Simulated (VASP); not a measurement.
Write the native input for VASP 6.6.1 that does the following.

| Quantity | Value |
| --- | --- |
| Task | single point |
| Functional | PBE |
| Potentials or basis | VASP PAW PBE potentials, release 64 (La, Y_sv, O) |
| Cutoff | 600 eV |
| k mesh | 3 × 3 × 3 |
| Occupations | gaussian, width 0.2 eV |
| Spin | no spin polarisation |
| Dipole correction | no |
| Further INCAR settings | ALGO = Normal; EDIFF = 1e-06; NBANDS = 40 |

The structure of La4YO lies in POSCAR:

```
La4YO
1.0
    5.1083539153      0.0000000000      0.0000000000
    0.0000000000      5.1083539153      0.0000000000
    0.0000000000      0.0000000000      7.1167372408
La Y O
4 1 1
Direct
    0.0000000000      0.5000000000      0.7482017495
    0.5000000000      0.0000000000      0.2517982505
    0.0000000000      0.5000000000      0.2517982505
    0.5000000000      0.0000000000      0.7482017495
    0.5000000000      0.5000000000      0.0000000000
    0.0000000000      0.0000000000      0.0000000000
```

The cell was generated, and may not be a known phase.

One way to write it, as run:

INCAR

```
SYSTEM = La4YO
ALGO = Normal ; EDIFF = 1E-6
ENCUT = 600 ; GGA = PE
GGA_COMPAT = .FALSE. ; ISIF = 2
ISMEAR = 0 ; LASPH = .TRUE.
LCHARG = .FALSE. ; LMAXMIX = 6
LREAL = .FALSE. ; LWAVE = .FALSE.
NBANDS = 40 ; NELM = 200
PREC = Accurate ; SIGMA = 0.2
```

KPOINTS

```
k-points
0
G
  3 3 3
  0 0 0
```

Potentials or basis: VASP PAW PBE potentials, release 64 (La, Y_sv, O).

Command:

```console
$ cat potpaw_PBE.64/La/POTCAR potpaw_PBE.64/Y_sv/POTCAR potpaw_PBE.64/O/POTCAR > POTCAR
$ mpirun -np 1 vasp_std > vasp.out
```

Results of the run:

```yaml
Pressure: 0.2 GPa
Band_gap_on_the_k_mesh: zero (an odd number of electrons rules out a gap without spin polarisation)
```

Caveat: the k points lie up to 0.41 Å⁻¹ apart, too coarse for converged energies and pressures of a metal; spin-orbit coupling is left out, which moves the levels of the heavy elements.

Run time: 2.4 min on 1 thread of Intel Xeon 8481C (shared host), peak memory 0.36 GiB.
